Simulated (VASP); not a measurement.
# As in VASP: single point with PBE

Aim: the single point of As with PBE.

Everything below comes from runs of VASP 6.6.1. Logs are shortened: lines on timing, memory, paths and dates and some standing lists are left out, and cuts for length are marked.

## (1) The cell of the first run

The cell holds a slab with vacuum, 2 atoms: a = 3.612 Å, b = 3.612 Å, c = 28.000 Å, α = 90.00°, β = 90.00°, γ = 120.00°.

## (2) Single point, PBE

INCAR

```
ALGO     = Normal         # electronic algorithm
DIPOL    = 0.5 0.5 0.500
EDIFF    = 1E-6           # SCF threshold, eV
ENCUT    = 400            # plane-wave cutoff, eV
GGA      = PE             # functional
GGA_COMPAT= F            
IDIPOL   = 3            
ISIF     = 2              # what is computed and relaxed
ISMEAR   = 0              # smearing method
LASPH    = T              # aspherical terms in the spheres
LCHARG   = T              # write CHGCAR
LDIPOL   = T            
LELF     = T              # ELF
LREAL    = F              # projectors in reciprocal space
LVACPOTAV= T            
LVHAR    = T            
LWAVE    = F              # write WAVECAR
NBANDS   = 22             # bands
NELM     = 120            # most SCF steps
NELMDL   = -8           
PREC     = Accurate       # precision mode
SIGMA    = 0.1            # smearing width, eV
```

KPOINTS

```
k-points
0
Gamma
  6 6 1
```

POSCAR

```
As
1.0
    3.6123264925      0.0000000000      0.0000000000
   -1.8061632462      3.1283665093      0.0000000000
    0.0000000000      0.0000000000     28.0000000000
As
2
Direct
    0.3333333333      0.6666666667      0.5247623154
    0.6666666667      0.3333333333      0.4752376846
```

Potentials or basis: VASP PAW PBE potentials, release 64 (As_d).

Run with:

```sh
> cat potpaw_PBE.64/As_d/POTCAR > POTCAR
> mpirun -np 1 vasp_std > vasp.out
```

OUTCAR:

```text
EDIFF = 1E-6
   ENCUT = 400
   GGA = PE
   ISIF = 2
   ISMEAR = 0
   LASPH = T
   LREAL = F
   NELM = 120
   NELMDL = -8
   PREC = Accurate

 ion  position               nearest neighbor table
   1  0.333  0.667  0.525-   2 2.50   2 2.50   2 2.50
   2  0.667  0.333  0.475-   1 2.50   1 2.50   1 2.50

  LATTYP: Found a hexagonal cell.
 ALAT       =     3.6123264925
 C/A-ratio  =     7.7512373420

  Lattice vectors:

 A1 = (   3.6123264925,   0.0000000000,   0.0000000000)
 A2 = (  -1.8061632462,   3.1283665093,   0.0000000000)
 A3 = (   0.0000000000,   0.0000000000,  28.0000000000)

Analysis of symmetry for initial positions (statically):
=====================================================================
 Subroutine PRICEL returns:
 Original cell was already a primitive cell.

 Routine SETGRP: Setting up the symmetry group for a
 hexagonal supercell.

 Subroutine GETGRP returns: Found 12 space group operations
 (whereof 12 operations were pure point group operations)
 out of a pool of 24 trial point group operations.

The static configuration has the point symmetry D_3d.

Analysis of symmetry for dynamics (positions and initial velocities):
=====================================================================
 Subroutine PRICEL returns:
 Original cell was already a primitive cell.

 Routine SETGRP: Setting up the symmetry group for a
 hexagonal supercell.

 Subroutine GETGRP returns: Found 12 space group operations
 (whereof 12 operations were pure point group operations)
 out of a pool of 24 trial point group operations.

The dynamic configuration has the point symmetry D_3d.

 Subroutine INISYM returns: Found 12 space group operations
 (whereof 12 operations are pure point group operations),
 and found     1 'primitive' translations

----------------------------------------------------------------------------------------

                                     Primitive cell

  volume of cell :     316.4191

  direct lattice vectors                    reciprocal lattice vectors
     3.612326492  0.000000000  0.000000000     0.276829905  0.159827820  0.000000000
    -1.806163246  3.128366509  0.000000000     0.000000000  0.319655640  0.000000000
     0.000000000  0.000000000 28.000000000     0.000000000  0.000000000  0.035714286

  length of vectors
     3.612326492  3.612326493 28.000000000     0.319655640  0.319655640  0.035714286

  position of ions in fractional coordinates (direct lattice)
     0.333333333  0.666666667  0.524762315
     0.666666667  0.333333333  0.475237685
[... 60 lines left out ...]
   LREAL  =      F    real-space projection
   EDIFFG = 0.1E-04   stopping-criterion for IOM
   NSW    =      0    number of steps for IOM
   IBRION =     -1    ionic relax: 0-MD 1-quasi-New 2-CG
   NFREE  =      0    steps in history (QN), initial steepest desc. (CG)
   ISIF   =      2    stress and relaxation
   ISYM   =      2    0-nonsym 1-usesym 2-fastsym
   POTIM  = 0.5000    time-step for ionic-motion
   TEBEG  =    0.0;   TEEND  =   0.0 temperature during run
   PSTRESS=    0.0 pullay stress
   NELECT =      30.0000    total number of electrons
   NUPDOWN=      -1.0000    fix difference up-down
   EMIN   =  10.00;   EMAX   =-10.00  energy-range for DOS
   EFERMI =   0.00;   METHOD = LEGACY
   ISMEAR =     0;   SIGMA  =   0.10  broadening in eV -4-tet -1-fermi 0-gaus
   EFERMI_NEDOS =   21; number of points for ismear=-14 and -15
   IALGO  =     38    algorithm
   IMIX   =      4    mixing-type and parameters
     AMIX     =   0.40;   BMIX     =  1.00
     AMIX_MAG =   1.60;   BMIX_MAG =  1.00
  volume/ion in A,a.u.               =     158.21      1067.65
  Fermi-wavevector in a.u.,A,eV,Ry     =   0.746496  1.410674  7.581939  0.557257
  Thomas-Fermi vector in A             =   1.842331
   LORBIT       =      0    0 simple, 1 ext, 2 COOP (PROOUT), +10 PAW based schemes
   GGA     = PE    functional components
   LHFCALC =     F    Hartree Fock is set to
   AEXX    =    0.0000 exact exchange contribution
   IVDW    =     0    specifies the selected vdW correction
   LEPSILON=     F    determine dielectric tensor
   LRPA    =     F    only Hartree local field effects (RPA)
 non-spin polarized calculation
 Gauss-broadening in eV      SIGMA  =   0.10
  energy-cutoff  :      400.00
  volume of cell :      316.42
 maximum number of plane-waves:      5770
 NGX is ok and might be reduce to    24

 number of electron      30.0000082 magnetization

 dipolmoment           0.000000      0.000000      0.000000 electrons x Angstroem

 Free energy of the ion-electron system (eV)
  ---------------------------------------------------
  ext. energy  EPLUGINS =         0.00000000
  ---------------------------------------------------
  free energy    TOTEN  =        -9.33623154 eV

  energy without entropy =       -9.33623154  energy(sigma->0) =       -9.33623154

 E-fermi :  -3.7884     XC(G=0):  -1.9788

 val. band max:       -4.2911258891   @ k =   0.0000   0.0000   0.0000
 cond. band min:      -2.6277978276   @ k =   0.3333  -0.0000   0.0000
 fundamental gap:      1.6633280615
 Fermi energy:        -3.7884448070

 k-point     1 :       0.0000    0.0000    0.0000
  band No.  band energies     occupation
      1     -39.3742      2.00000
      2     -39.3741      2.00000
      3     -39.3356      2.00000
      4     -39.3356      2.00000
      5     -39.2870      2.00000
      6     -39.2637      2.00000
[... 164 lines left out ...]
     21       4.6360      0.00000
     22       5.4688      0.00000

------------------------ aborting loop because EDIFF is reached ----------------------------------------

  FORCE on cell =-STRESS in cart. coord.  units (eV):
  Direction    XX          YY          ZZ          XY          YZ          ZX
  --------------------------------------------------------------------------------------
  -------------------------------------------------------------------------------------
  Total       -0.0447579     -0.0447579     -0.0420816     -0.0000000      0.0000000     -0.0000000
  in kB       -0.2266302     -0.2266302     -0.2130786     -0.0000000      0.0000000     -0.0000000
  external PRESSURE =      -0.2221130 kB  Pullay stress =       0.0000000 kB

 VOLUME and BASIS-vectors are now :
 -----------------------------------------------------------------------------
  energy-cutoff  :      400.00
  volume of cell :      316.42
      direct lattice vectors                 reciprocal lattice vectors
     3.612326492  0.000000000  0.000000000     0.276829905  0.159827820  0.000000000
    -1.806163246  3.128366509  0.000000000     0.000000000  0.319655640  0.000000000
     0.000000000  0.000000000 28.000000000     0.000000000  0.000000000  0.035714286

 POSITION                                       TOTAL-FORCE (eV/Angst)
 -----------------------------------------------------------------------------------
     -0.00000      2.08558     14.69334        -0.000000     -0.000000      0.024682
      1.80616      1.04279     13.30666         0.000000      0.000000     -0.024682
 -----------------------------------------------------------------------------------
    total drift:                                0.000000     -0.000000      0.000000

  FREE ENERGIE OF THE ION-ELECTRON SYSTEM (eV)
  ---------------------------------------------------
  free  energy   TOTEN  =        -9.3362315369 eV

  energy  without entropy=       -9.3362315369  energy(sigma->0) =       -9.33623154

 vacuum level on the upper side and lower side of the slab         1.110         1.110
```

OSZICAR:

```text
N       E                     dE             d eps       ncg     rms          rms(c)
DAV:   1     0.208380052569E+03    0.20838E+03   -0.14944E+04   380   0.269E+03
DAV:   2     0.250030893079E+02   -0.18338E+03   -0.17416E+03   354   0.571E+02
DAV:   3    -0.758679846947E+01   -0.32590E+02   -0.32423E+02   476   0.141E+02
[... 14 lines left out ...]
DAV:  18    -0.933621221274E+01   -0.31602E-04   -0.12204E-06   300   0.606E-03    0.576E-04
DAV:  19    -0.933622243654E+01   -0.10224E-04   -0.52038E-07   296   0.490E-03    0.399E-04
DAV:  20    -0.933622680698E+01   -0.43704E-05   -0.10837E-07   262   0.345E-03    0.183E-04
DAV:  21    -0.933623086527E+01   -0.40583E-05   -0.12365E-07   260   0.277E-03    0.175E-04
DAV:  22    -0.933623153693E+01   -0.67166E-06   -0.18333E-08   238   0.217E-03
   1 F= -.93362315E+01 E0= -.93362315E+01  d E =-.332668E-13
```

Run time: 60 s. Hardware: 1 thread of AMD EPYC 7R13 (Zen 3), shared host; peak memory 0.27 GiB.

What came out:

- Free energy: -9.3362 eV
- Largest force: 0.025 eV/Å
- Band gap on the k mesh: 1.66 eV (least direct gap 1.94 eV)

Forces in eV/Å, atoms in the order of the input:
```
As   0.000  0.000  0.025
As   0.000  0.000 -0.025
```
